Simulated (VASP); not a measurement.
Write the native input for VASP 6.6.1 that does the following.

* Task: single point
* Functional: PBEsol
* Potentials or basis: VASP PAW PBE potentials, release 64 (Al)
* Cutoff: 500 eV
* k mesh: 17 × 17 × 10
* Occupations: fermi-dirac, width 0.1 eV
* Spin: no spin polarisation
* Dipole correction: no
* Further INCAR settings: ALGO = Normal; EDIFF = 1e-06; NBANDS = 10

The structure of Al lies in POSCAR:

```
Al
1.0
    2.8454993653      0.0000000000      0.0000000000
   -1.4227496827      2.4642747368      0.0000000000
    0.0000000000      0.0000000000      4.6540446341
Al
2
Direct
    0.3333333333      0.6666666667      0.2500000000
    0.6666666667      0.3333333333      0.7500000000
```

This isn't the form of Al at room conditions, which is fcc.

One way to write it, as run:

INCAR

```
SYSTEM = Al
  ALGO = Normal
  EDIFF = 1E-6
  ENCUT = 500
  GGA = PS
  GGA_COMPAT = .False.
  ISIF = 2
  ISMEAR = -1
  LASPH = .True.
  LCHARG = .True.
  LELF = .True.
  LREAL = .False.
  LVHAR = .True.
  LWAVE = .False.
  NBANDS = 10
  NELM = 120
  PREC = Accurate
  SIGMA = 0.1
```

KPOINTS

```
k-points
0
Gamma
  17 17 10
  0 0 0
```

Potentials or basis: VASP PAW PBE potentials, release 64 (Al).

Launch:

```bash
$ cat potpaw_PBE.64/Al/POTCAR > POTCAR
$ mpirun -np 1 vasp_std > vasp.out
```

It gave:

```yaml
Pressure: 0.1 GPa
Band_gap_on_the_k_mesh: zero (bands 3 and 4 overlap by 7.33 eV)
```

Caveat: the PAW data sets were made with another functional, which shifts forces and pressure a little.

Run time: 38 s on 1 thread of Intel(R) Xeon(R) Processor (Emerald Rapids), on a shared host, peak memory 0.18 GiB.
